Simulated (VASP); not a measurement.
Set up this calculation in VASP 6.6.1, as the native input.

* Task: single point
* Functional: PBE
* Potentials or basis: VASP PAW PBE potentials, release 64 (Sc_sv, Si)
* Cutoff: 520 eV
* k mesh: 6 × 6 × 4
* Occupations: gaussian, width 0.1 eV
* Spin: no spin polarisation
* Dipole correction: no
* Further INCAR settings: ALGO = Normal; EDIFF = 1e-06; NBANDS = 25

The structure of Sc2Si3 lies in POSCAR:

```
Sc2Si3
1.0
    3.9244293496      0.0000000000      0.0000000000
   -1.9622146748      3.3986555121      0.0000000000
    0.0000000000      0.0000000000      6.1057745973
Sc Si
2 3
Direct
    0.3333333333      0.6666666667      0.2450000000
    0.6666666667      0.3333333333      0.7550000000
    0.0000000000      0.0000000000      0.0000000000
    0.3333333333      0.6666666667      0.6450000000
    0.6666666667      0.3333333333      0.3550000000
```

One way to write it, as run:

INCAR

```
SYSTEM = Sc2Si3
  PREC = Accurate
  ENCUT = 520
  EDIFF = 1E-6
  ISMEAR = 0
  SIGMA = 0.1
  LREAL = .FALSE.
  LASPH = .TRUE.
  NELM = 80
  ALGO = Normal
  ISIF = 2
  LWAVE = .FALSE.
  LCHARG = .FALSE.
  GGA = PE
  NBANDS = 25
```

KPOINTS

```
regular mesh
0
G
  6 6 4
  0 0 0
```

Potentials or basis: VASP PAW PBE potentials, release 64 (Sc_sv, Si).

Run with:

```sh
$ cat potpaw_PBE.64/Sc_sv/POTCAR potpaw_PBE.64/Si/POTCAR > POTCAR
$ mpirun -np 1 vasp_std > vasp.out
```

Results of the run:

- Pressure: 27.1 GPa
- Largest force: 3.820 eV/Å
- Band gap on the k mesh: zero (bands 17 and 18 overlap by 1.29 eV)

Caveat: the stress differs along the axes, from 17 to 32 GPa; forces of over 1 eV/Å act on the atoms, so gaps and moduli don't describe the material at rest.

Wall time 28 s on 1 thread of AMD EPYC 9R45 96-Core Processor (Zen 5), on a shared host, peak memory 0.18 GiB.
